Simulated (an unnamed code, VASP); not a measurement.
One calculation of PtSe2, two programs

The input POSCAR:

```
PtSe2
1.0
    3.6287314212      0.0000000000      0.0000000000
   -1.8143657106      3.2067077492      0.0000000000
    0.0000000000      0.0000000000     30.0620632936
Pt Se
1 2
Direct
    0.0000000000      0.0000000000      0.2993806484
    0.3310976374      0.6621952748      0.3439054858
    0.6689023626      0.3378047252      0.2548558110
```

File INCAR.step1:

```
PREC = Accurate
ENCUT = 520
EDIFF = 1E-5
ISMEAR = 0
SIGMA = 0.01
LREAL = False
LASPH = True
NELM = 80
ALGO = Normal
ISIF = 2
LWAVE = True
LCHARG = False
LDIPOL = True
IDIPOL = 3
DIPOL = 0.5 0.5 0.299
GGA = PE
NBANDS = 18
```

Contents of INCAR.step2:

```
PREC = Accurate
ENCUT = 520
EDIFF = 1E-6
ISMEAR = 0
SIGMA = 0.01
LREAL = False
LASPH = True
NELM = 80
ALGO = Normal
ISIF = 2
LWAVE = False
LCHARG = False
LDIPOL = True
IDIPOL = 3
DIPOL = 0.5 0.5 0.299
GGA = PE
LHFCALC = True
HFSCREEN = 0.2079
PRECFOCK = Normal
ISTART = 1
NBANDS = 18
```

The input KPOINTS:

```
regular mesh
0
Gamma
  6 6 1
```

Input for the unnamed code:

```yaml
crystal:
  lattice:
    - [3.6287314212, 0.0, 0.0]
    - [-1.8143657106, 3.2067077492, 0.0]
    - [0.0, 0.0, 30.0620632936]
  atoms:
    - { symbol: Pt, position: [0.0, 0.0, 0.2993806484] }
    - { symbol: Se, position: [0.3310976374, 0.6621952748, 0.3439054858] }
    - { symbol: Se, position: [0.6689023626, 0.3378047252, 0.254855811] }
  periodic: [true, true, false]
kpoints:
  mp_grid: { grid: [6, 6, 1] }
  band_path:
    path:
      - [0.0, 0.0, 0.0]
      - [0.5, 0.0, 0.0]
      - [0.3333333333, 0.3333333333, 0.0]
      - [0.2, 0.0, 0.0]
      - [0.0, -0.072917, 0.0]
      - [0.0, 0.229167, 0.0]
    npoints: 1
hamiltonian:
  xc: hse06
scf:
  occupations: { method: fixed }
  n_extra_bands: 4
output:
  forces: true
  stress: true
  eigenvalues: true
  write_density: true
  write_potential: true
  elf: true
  volumetric_format: npy
```

Change from the starting cell: uniaxial_x strain -2.0%.

Alike in both runs: task single point; functional HSE06; k mesh 6 × 6 × 1; no spin polarisation.

|  | VASP | unnamed code |
| --- | --- | --- |
| version | VASP 6.6.1 | unnamed code |
| potentials or method | VASP PAW PBE potentials, release 64 (Pt, Se) | plane waves, PAW |
| plane-wave cutoff (eV) | 520 | 420 |
| occupations | gaussian, width 0.01 eV | fixed |
| valence electrons in the cell | 22 | 50 |

```csv
,VASP,unnamed code,unnamed code less VASP
gap on the k mesh at the Fermi level (eV),2.05,2.07,+0.013
rms of the force components (eV/Å),0.137,0.129,-0.0076
```

Atom by atom the forces differ by 0.008 eV/Å (rms over components). VASP's potentials hold 22 valence electrons a cell and the unnamed code's 50, so a difference there can come from the potentials and not from the codes. The unnamed code's warnings: stress exchange threshold loose, stress scf threshold loose.

Neither program's run includes spin-orbit coupling.

Time and hardware:

|  | unnamed code | VASP |
| --- | --- | --- |
| wall time | 36 s | not given |
| run on | 2 threads | 1 core |
| processor | AMD EPYC 7R13 (Zen 3) | Intel Xeon Platinum 8259CL (Skylake/Cascade Lake) |
| GPUs | 1 NVIDIA H100 GPU | none |
| launch command | not recorded | `mpirun -np 1 vasp_std > vasp.out` |

Each time is that of a single run on a shared host, so it is rough. A run may also have computed things that aren't shown. The unnamed code was a development build. These times show the scale of the cost.
